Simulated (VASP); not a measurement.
Here is a VASP 6.6.1 calculation.

File INCAR:

```
ALGO = Normal
EDIFF = 1E-6
ENCUT = 600
GGA_COMPAT = False
ISIF = 2
ISMEAR = 0
LASPH = True
LCHARG = False
LREAL = False
LWAVE = False
NBANDS = 28
NELM = 120
PREC = Accurate
SIGMA = 0.02
```

File KPOINTS:

```
k-points
0
Gamma
  6 6 6
```

The input POSCAR:

```
BaZrO3
1.0
    4.1475222560      0.0000000000      0.0000000000
    0.0000000000      4.1475222560      0.0000000000
    0.0000000000      0.0000000000      4.1475222560
Ba Zr O
1 1 3
Direct
    0.0000000000      0.0000000000      0.0000000000
    0.5000000000      0.5000000000      0.5000000000
    0.5000000000      0.5000000000      0.0000000000
    0.0000000000      0.5000000000      0.5000000000
    0.5000000000      0.0000000000      0.5000000000
```

Potentials or basis: VASP PAW LDA potentials, release 64 (Ba_sv, Zr_sv, O).

The run is started by

```console
$ cat potpaw_LDA.64/Ba_sv/POTCAR potpaw_LDA.64/Zr_sv/POTCAR potpaw_LDA.64/O/POTCAR > POTCAR
$ mpirun -np 1 vasp_std > vasp.out
```

Task: Estimate the band gap on the k mesh.

Result: 3.13 eV (least direct gap 3.31 eV).

Task: Predict the pressure.

Result: 1.3 GPa.

Caveat: spin-orbit coupling is left out, which moves the levels of the heavy elements. A k mesh can miss the band edges.

Timing: the LDA single point behind this (5 atoms in its input) took 28 s of wall time on one MPI rank of Intel Xeon (Emerald Rapids). The host was shared, so the time is rough.
